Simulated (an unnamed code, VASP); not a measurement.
**One calculation of AlGaN2, two programs**

```
CELL_PARAMETERS angstrom
3.35356 0.00000 0.00000
0.00000 3.35356 0.00000
0.00000 0.00000 3.93406
ATOMIC_POSITIONS crystal
Al 0.50000 0.50000 0.50000
Ga 0.00000 0.00000 0.00000
N 0.50000 0.00000 0.73649
N 0.00000 0.50000 0.26351
```

Alike in both runs: functional LDA; k mesh 8 × 8 × 6; occupations gaussian, width 0.05 eV; no spin polarisation.

The unnamed code relaxed the structure, and its values are those at the end. VASP's run is a single point on that final structure, the one shown.

|  | VASP | unnamed code |
| --- | --- | --- |
| version | VASP 6.6.1 | unnamed code |
| potentials or method | VASP PAW LDA potentials, release 64 (Al, Ga_d, N), cutoff 520 eV | scalar-relativistic, plane waves, PAW |
| valence electrons in the cell | 26 | 26 |

```csv
,VASP,unnamed code,unnamed code less VASP
gap on the k mesh at the Fermi level (eV),2.48,2.47,-0.009
least direct gap on the mesh (eV),2.48,2.47,-0.009
pressure (GPa),-9.4,-10.2,-0.72
rms of the force components (eV/Å),0.010,0.000,-0.0095
```

LDA's correlation is that of Perdew and Zunger in VASP and of Perdew and Wang (1992) in the unnamed code. The unnamed code's warnings: stress scf threshold loose.

Time and hardware:

|  | unnamed code | VASP |
| --- | --- | --- |
| wall time | 16 s | not given |
| run on | 1 thread | 1 core |
| processor | AMD EPYC 7R43 (Zen 3) | Intel Xeon 6975P-C |
| launch command | `dft run input.yaml --threads 1 --pin off --max-ram 2048MiB --backend cpu --events-out ev --progress --plain --runs-dir out` | `mpirun -np 1 vasp_std > vasp.out` |

Each time is that of a single run on a shared host, so it is rough. The unnamed code's time covers its whole relaxation, of 4 steps. The unnamed code was a development build. These times show the scale of the cost.
